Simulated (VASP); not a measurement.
Write the native input for VASP 6.6.1 that does the following.

* Task: single point
* Functional: LDA
* Potentials or basis: VASP PAW LDA potentials, release 64 (Pt)
* Cutoff: 500 eV
* k mesh: 25 × 25 × 25
* Occupations: gaussian, width 0.15 eV
* Spin: no spin polarisation
* Dipole correction: no
* Further INCAR settings: ALGO = Normal; EDIFF = 1e-06; NBANDS = 11

The structure of Pt lies in POSCAR:

```
Pt
1.0
    0.0000000000      1.9468328700      1.8105545691
    1.8397570622      0.0000000000      1.8105545691
    1.8397570622      1.9468328700      0.0000000000
Pt
1
Direct
    0.0000000000      0.0000000000      0.0000000000
```

One way to write it, as run:

INCAR

```
SYSTEM = Pt
PREC = Accurate
ENCUT = 500
EDIFF = 1E-6
ISMEAR = 0
SIGMA = 0.15
LREAL = .False.
LASPH = .True.
NELM = 120
ALGO = Normal
ISIF = 2
LWAVE = .False.
LCHARG = .False.
GGA = CA
NBANDS = 11
GGA_COMPAT = .False.
```

KPOINTS

```
Automatic mesh
0
Gamma
  25 25 25
  0 0 0
```

Potentials or basis: VASP PAW LDA potentials, release 64 (Pt).

Command:

```bash
$ cat potpaw_LDA.64/Pt/POTCAR > POTCAR
$ mpirun -np 1 vasp_std > vasp.out
```

Results of the run:

```yaml
Pressure: 58.2 GPa
Band_gap_on_the_k_mesh: zero (bands 5 and 6 overlap by 3.29 eV)
```

Caveat: the stress differs along the axes, from 49 to 64 GPa; spin-orbit coupling is left out, which moves the levels of the heavy elements.

Wall time 5.9 min on 1 thread of Intel Xeon 8259CL (shared host), peak memory 0.39 GiB.
